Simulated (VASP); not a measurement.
# CaS (Fm-3m) in VASP: settings compared

CaS is run at these levels: LDA, PBE; tasks: single point.

Program: VASP 6.6.1. These are calculated values, not measurements. Logs are shortened: lines on timing, memory, paths and dates and some standing lists are left out, and cuts for length are marked.

## (1) The cell of the first run

Symmetry: Fm-3m, No. 225, cubic system. Conventional cell: a = 5.724 Å, b = 5.724 Å, c = 5.724 Å, α = 90.00°, β = 90.00°, γ = 90.00°. Within 3.8 Å of Ca (site symmetry m-3m) lie 6 S at 2.86 Å. S (site symmetry m-3m) has 6 Ca at 2.86 Å within 3.8 Å.

## (2) Single point, LDA

File INCAR:

```
ALGO = Normal ; EDIFF = 1E-6
ENCUT = 500 ; GGA_COMPAT = False
ISIF = 2 ; ISMEAR = -1
LASPH = True ; LCHARG = False
LREAL = False ; LWAVE = False
NBANDS = 15 ; NELM = 120
PREC = Accurate ; SIGMA = 0.05
```

File KPOINTS:

```
k-points
0
Gamma
  8 8 8
```

File POSCAR:

```
CaS
1.0
    0.0000000000      2.8618283633      2.8618283633
    2.8618283633      0.0000000000      2.8618283633
    2.8618283633      2.8618283633      0.0000000000
Ca S
1 1
Direct
    0.0000000000      0.0000000000      0.0000000000
    0.5000000000      0.5000000000      0.5000000000
```

Potentials or basis: VASP PAW LDA potentials, release 64 (Ca_sv, S).

Started as:

```sh
$ cat potpaw_LDA.64/Ca_sv/POTCAR potpaw_LDA.64/S/POTCAR > POTCAR
$ mpirun -np 1 vasp_std > vasp.out
```

OUTCAR:

```text
EDIFF = 1E-6
   ENCUT = 500
   ISIF = 2
   ISMEAR = -1
   LASPH = True
   LREAL = False
   NELM = 120
   PREC = Accurate

 ion  position               nearest neighbor table
   1  0.000  0.000  0.000-   2 2.86   2 2.86   2 2.86   2 2.86   2 2.86   2 2.86
   2  0.500  0.500  0.500-   1 2.86   1 2.86   1 2.86   1 2.86   1 2.86   1 2.86

  LATTYP: Found a face centered cubic cell.
 ALAT       =     5.7236567266

  Lattice vectors:

 A1 = (   0.0000000000,   2.8618283633,   2.8618283633)
 A2 = (   2.8618283633,   0.0000000000,   2.8618283633)
 A3 = (   2.8618283633,   2.8618283633,   0.0000000000)

Analysis of symmetry for initial positions (statically):
=====================================================================
 Subroutine PRICEL returns:
 Original cell was already a primitive cell.

 Routine SETGRP: Setting up the symmetry group for a
 face centered cubic supercell.

 Subroutine GETGRP returns: Found 48 space group operations
 (whereof 48 operations were pure point group operations)
 out of a pool of 48 trial point group operations.

The static configuration has the point symmetry O_h .

Analysis of symmetry for dynamics (positions and initial velocities):
=====================================================================
 Subroutine PRICEL returns:
 Original cell was already a primitive cell.

 Routine SETGRP: Setting up the symmetry group for a
 face centered cubic supercell.

 Subroutine GETGRP returns: Found 48 space group operations
 (whereof 48 operations were pure point group operations)
 out of a pool of 48 trial point group operations.

The dynamic configuration has the point symmetry O_h .

 Subroutine INISYM returns: Found 48 space group operations
 (whereof 48 operations are pure point group operations),
 and found     1 'primitive' translations

----------------------------------------------------------------------------------------

                                     Primitive cell

  volume of cell :      46.8771

  direct lattice vectors                    reciprocal lattice vectors
     0.000000000  2.861828363  2.861828363    -0.174713483  0.174713483  0.174713483
     2.861828363  0.000000000  2.861828363     0.174713483 -0.174713483  0.174713483
     2.861828363  2.861828363  0.000000000     0.174713483  0.174713483 -0.174713483

  length of vectors
     4.047236485  4.047236485  4.047236485     0.302612629  0.302612629  0.302612629

  position of ions in fractional coordinates (direct lattice)
     0.000000000  0.000000000  0.000000000
     0.500000000  0.500000000  0.500000000

  ion indices of the primitive-cell ions
   primitive index   ion index
                 1           1
                 2           2

----------------------------------------------------------------------------------------
[... 87 lines left out ...]
   IALGO  =     38    algorithm
   IMIX   =      4    mixing-type and parameters
     AMIX     =   0.40;   BMIX     =  1.00
     AMIX_MAG =   1.60;   BMIX_MAG =  1.00
  volume/ion in A,a.u.               =      23.44       158.17
  Fermi-wavevector in a.u.,A,eV,Ry     =   1.144093  2.162022 17.809323  1.308948
  Thomas-Fermi vector in A             =   2.280786
   LORBIT       =      0    0 simple, 1 ext, 2 COOP (PROOUT), +10 PAW based schemes
   GGA     = CA    functional components
   LHFCALC =     F    Hartree Fock is set to
   AEXX    =    0.0000 exact exchange contribution
   IVDW    =     0    specifies the selected vdW correction
   LEPSILON=     F    determine dielectric tensor
   LRPA    =     F    only Hartree local field effects (RPA)
 non-spin polarized calculation
  energy-cutoff  :      500.00
  volume of cell :       46.88
 maximum number of plane-waves:      1243
 NGX is ok and might be reduce to    30
   NGX = 15   NGY = 15   NGZ = 15

 number of electron      16.0000004 magnetization

 Free energy of the ion-electron system (eV)
  ---------------------------------------------------
  ext. energy  EPLUGINS =         0.00000000
  ---------------------------------------------------
  free energy    TOTEN  =       -11.37839447 eV

  energy without entropy =      -11.37839447  energy(sigma->0) =      -11.37839447

 E-fermi :   3.4954     XC(G=0):  -9.6330

 val. band max:        2.4513202295   @ k =   0.0000   0.0000   0.0000
 cond. band min:       4.6269368409   @ k =   0.5000   0.5000   0.0000
 fundamental gap:      2.1756166114
 Fermi energy:         3.4954220921

 k-point     1 :       0.0000    0.0000    0.0000
  band No.  band energies     occupation
      1     -36.3376      2.00000
      2     -17.6135      2.00000
      3     -17.6135      2.00000
      4     -17.6135      2.00000
      5      -8.7918      2.00000
      6       2.4513      2.00000
      7       2.4513      2.00000
      8       2.4513      2.00000
      9       6.2414      0.00000
     10       6.4170      0.00000
     11       6.4170      0.00000
     12       6.4170      0.00000
     13       7.0443      0.00000
     14       7.0443      0.00000
[... 401 lines left out ...]
      2     -17.7490      2.00000
      3     -17.6632      2.00000
      4     -17.6398      2.00000
      5      -8.0187      2.00000
      6      -0.2074      2.00000
      7       0.9426      2.00000
      8       1.2770      2.00000
      9       7.2255      0.00000
     10       7.5416      0.00000
     11       8.6630      0.00000
     12       8.9771      0.00000
     13       9.2790      0.00000
     14      10.2374      0.00000
     15      11.4662      0.00000

 [... further k-points ...]

------------------------ aborting loop because EDIFF is reached ----------------------------------------

  FORCE on cell =-STRESS in cart. coord.  units (eV):
  Direction    XX          YY          ZZ          XY          YZ          ZX
  --------------------------------------------------------------------------------------
  -------------------------------------------------------------------------------------
  Total       -1.3554588     -1.3554588     -1.3554588      0.0000000     -0.0000000      0.0000000
  in kB      -46.3272097    -46.3272097    -46.3272097      0.0000000     -0.0000000      0.0000000
  external PRESSURE =     -46.3272097 kB  Pullay stress =       0.0000000 kB

 VOLUME and BASIS-vectors are now :
 -----------------------------------------------------------------------------
  energy-cutoff  :      500.00
  volume of cell :       46.88
      direct lattice vectors                 reciprocal lattice vectors
     0.000000000  2.861828363  2.861828363    -0.174713483  0.174713483  0.174713483
     2.861828363  0.000000000  2.861828363     0.174713483 -0.174713483  0.174713483
     2.861828363  2.861828363  0.000000000     0.174713483  0.174713483 -0.174713483

 POSITION                                       TOTAL-FORCE (eV/Angst)
 -----------------------------------------------------------------------------------
      0.00000      0.00000      0.00000         0.000000      0.000000     -0.000000
      2.86183      2.86183      2.86183         0.000000      0.000000      0.000000
 -----------------------------------------------------------------------------------
    total drift:                               -0.000000      0.000000      0.000000

  FREE ENERGIE OF THE ION-ELECTRON SYSTEM (eV)
  ---------------------------------------------------
  free  energy   TOTEN  =       -11.3783944705 eV

  energy  without entropy=      -11.3783944705  energy(sigma->0) =      -11.37839447
```

stdout:

```text
POSCAR found type information on POSCAR CaS
 POSCAR found :  2 types and       2 ions
 scaLAPACK will be used
 LDA part: xc-table for (Slater(with rela. corr.)+CA(PZ))
 , standard interpolation
 POSCAR, INCAR and KPOINTS ok, starting setup
 FFT: planning ... GRIDC
 FFT: planning ... GRID_SOFT
 FFT: planning ... GRID
 WAVECAR not read
 entering main loop
```

It took 21 s on 1 thread of Intel Xeon 8259CL, shared host; peak memory 0.15 GiB.

What came out:

| Quantity | Value |
| --- | --- |
| Free energy | -11.3784 eV |
| Pressure | -4.6 GPa |
| Band gap on the k mesh | 2.18 eV (least direct gap 2.99 eV) |

Caveat: the cell stands under tension. A k mesh can miss the band edges.

## (3) Single point, LDA

This run uses another cell than the first one, of 23.90 Å³/atom.

File INCAR:

```
PREC     = Accurate       # precision mode
ENCUT    = 500            # plane-wave cutoff, eV
EDIFF    = 1E-6           # SCF threshold, eV
ISMEAR   = -1             # smearing method
SIGMA    = 0.05           # smearing width, eV
LREAL    = False          # projectors in reciprocal space
LASPH    = True           # aspherical terms in the spheres
NELM     = 120            # most SCF steps
ALGO     = Normal         # electronic algorithm
ISIF     = 2              # what is computed and relaxed
LWAVE    = False          # write WAVECAR
LCHARG   = False          # write CHGCAR
NBANDS   = 15             # bands
GGA_COMPAT= False
```

File KPOINTS:

```
regular mesh
0
Gamma
  8 8 8
```

File POSCAR:

```
CaS
1.0
    0.0000000000      2.8804121851      2.8804121851
    2.8804121851      0.0000000000      2.8804121851
    2.8804121851      2.8804121851      0.0000000000
Ca S
1 1
Direct
    0.0000000000      0.0000000000      0.0000000000
    0.5000000000      0.5000000000      0.5000000000
```

Potentials or basis: VASP PAW LDA potentials, release 64 (Ca_sv, S).

Started as:

```sh
$ cat potpaw_LDA.64/Ca_sv/POTCAR potpaw_LDA.64/S/POTCAR > POTCAR
$ mpirun -np 1 vasp_std > vasp.out
```

Wall time 24 s (1 thread of Intel Xeon 8259CL, shared host); peak memory 0.16 GiB.

Results (log left out):

```
Free energy            : -11.3496 eV
Pressure               : -5.5 GPa
Band gap on the k mesh : 2.22 eV (least direct gap 3.01 eV)
```

Levels at points of the mesh, in eV from the valence-band top:
```tsv
k point	band 5	band 6	band 7	band 8	band 9	band 10	band 11	band 12
(0.00, 0.00, 0.00)	-11.18	0.00	0.00	0.00	3.67	3.97	3.97	3.97
(0.50, 0.00, 0.00)	-10.41	-3.06	-1.13	-1.13	4.95	5.77	5.91	5.91
(0.50, 0.50, 0.00)	-10.58	-2.25	-0.80	-0.80	2.22	5.40	5.59	6.47
```

Caveat: the cell stands under tension.

## (4) Single point, LDA

This run uses another cell than the first one, of 24.36 Å³/atom.

File INCAR:

```
ALGO     = Normal         # electronic algorithm
EDIFF    = 1E-6           # SCF threshold, eV
ENCUT    = 500            # plane-wave cutoff, eV
GGA_COMPAT= False        
ISIF     = 2              # what is computed and relaxed
ISMEAR   = -1             # smearing method
LASPH    = True           # aspherical terms in the spheres
LCHARG   = False          # write CHGCAR
LREAL    = False          # projectors in reciprocal space
LWAVE    = False          # write WAVECAR
NBANDS   = 15             # bands
NELM     = 120            # most SCF steps
PREC     = Accurate       # precision mode
SIGMA    = 0.05           # smearing width, eV
```

File KPOINTS:

```
k-points
0
Gamma
  8 8 8
```

File POSCAR:

```
CaS
1.0
    0.0000000000      2.8987592541      2.8987592541
    2.8987592541      0.0000000000      2.8987592541
    2.8987592541      2.8987592541      0.0000000000
Ca S
1 1
Direct
    0.0000000000      0.0000000000      0.0000000000
    0.5000000000      0.5000000000      0.5000000000
```

Started as:

```sh
$ cat potpaw_LDA.64/Ca_sv/POTCAR potpaw_LDA.64/S/POTCAR > POTCAR
$ mpirun -np 1 vasp_std > vasp.out
```

Wall time 23 s (1 thread of Intel Xeon 8259CL, shared host); peak memory 0.16 GiB.

It converged, with:

```
Free energy            : -11.3160 eV
Pressure               : -6.3 GPa
Band gap on the k mesh : 2.26 eV (least direct gap 3.04 eV)
```

Levels at points of the mesh, in eV from the valence-band top:
```
           k point  band 4  band 5  band 6  band 7  band 8  band 9  band 10  band 11  band 12  band 13
(0.00, 0.00, 0.00)  -20.19  -11.12    0.00    0.00    0.00    3.56     3.97     3.97     3.97     4.56
(0.50, 0.00, 0.00)  -20.20  -10.39   -3.00   -1.09   -1.09    4.91     5.70     5.85     5.85     7.70
(0.50, 0.50, 0.00)  -20.23  -10.54   -2.21   -0.78   -0.78    2.26     5.36     5.50     6.37     6.41
```

Caveat: the cell stands under tension. A k mesh can miss the band edges.

## (5) Single point, PBE

This run uses another cell than the first one, of 22.98 Å³/atom.

File INCAR:

```
  ALGO = Normal
  EDIFF = 1E-6
  ENCUT = 500
  GGA = PE
  GGA_COMPAT = False
  ISIF = 2
  ISMEAR = -1
  LASPH = True
  LCHARG = False
  LREAL = False
  LWAVE = False
  NBANDS = 15
  NELM = 120
  PREC = Accurate
  SIGMA = 0.05
```

File KPOINTS:

```
k-points
0
Gamma
  6 6 6
```

File POSCAR:

```
CaS
1.0
    0.0000000000      2.8430000000      2.8430000000
    2.8430000000      0.0000000000      2.8430000000
    2.8430000000      2.8430000000      0.0000000000
Ca S
1 1
Direct
    0.0000000000      0.0000000000      0.0000000000
    0.5000000000      0.5000000000      0.5000000000
```

Potentials or basis: VASP PAW PBE potentials, release 64 (Ca_sv, S).

Started as:

```sh
$ cat potpaw_PBE.64/Ca_sv/POTCAR potpaw_PBE.64/S/POTCAR > POTCAR
$ mpirun -np 1 vasp_std > vasp.out
```

It took 31 s on 1 thread of Intel Xeon 8259CL, shared host; peak memory 0.16 GiB.

It converged, with:

```
Free energy            : -10.3620 eV
Pressure               : 1.0 GPa
Band gap on the k mesh : 2.35 eV (least direct gap 3.16 eV)
```

Levels at points of the mesh, in eV from the valence-band top:
| k point | band 5 | band 6 | band 7 | band 8 | band 9 | band 10 | band 11 | band 12 |
| --- | --- | --- | --- | --- | --- | --- | --- | --- |
| (0.00, 0.00, 0.00) | -11.34 | 0.00 | 0.00 | 0.00 | 4.16 | 4.16 | 4.16 | 4.18 |
| (0.50, 0.00, 0.00) | -10.52 | -3.11 | -1.17 | -1.17 | 5.23 | 6.08 | 6.21 | 6.21 |
| (0.50, 0.50, 0.00) | -10.71 | -2.29 | -0.81 | -0.81 | 2.35 | 5.61 | 6.04 | 6.80 |

A k mesh can miss the band edges. Expect the measured gap to be larger: semilocal functionals such as PBE lack the derivative discontinuity.

## (6) Overview

| level | potentials or basis | cell | k mesh | gap on the mesh (eV) | pressure (GPa) |
| --- | --- | --- | --- | --- | --- |
| LDA | VASP PAW LDA potentials, release 64 (Ca_sv, S) | a = 4.047 Å, angles 60.0°, 2 atoms | 8 × 8 × 8 | 2.18 | -4.6 |
| LDA | VASP PAW LDA potentials, release 64 (Ca_sv, S) | a = 4.074 Å, angles 60.0°, 2 atoms | 8 × 8 × 8 | 2.22 | -5.5 |
| LDA | VASP PAW LDA potentials, release 64 (Ca_sv, S) | a = 4.099 Å, angles 60.0°, 2 atoms | 8 × 8 × 8 | 2.26 | -6.3 |
| PBE | VASP PAW PBE potentials, release 64 (Ca_sv, S) | a = 4.021 Å, angles 60.0°, 2 atoms | 6 × 6 × 6 | 2.35 | 1.0 |

Alike in all rows: task single point; no spin polarisation; cutoff (eV) 500; smearing fermi-dirac 0.05 eV.

Caveats: the cell stands under tension (at least some runs).

Total energies depend on the potentials used, so only differences within one code and one set of settings carry meaning.
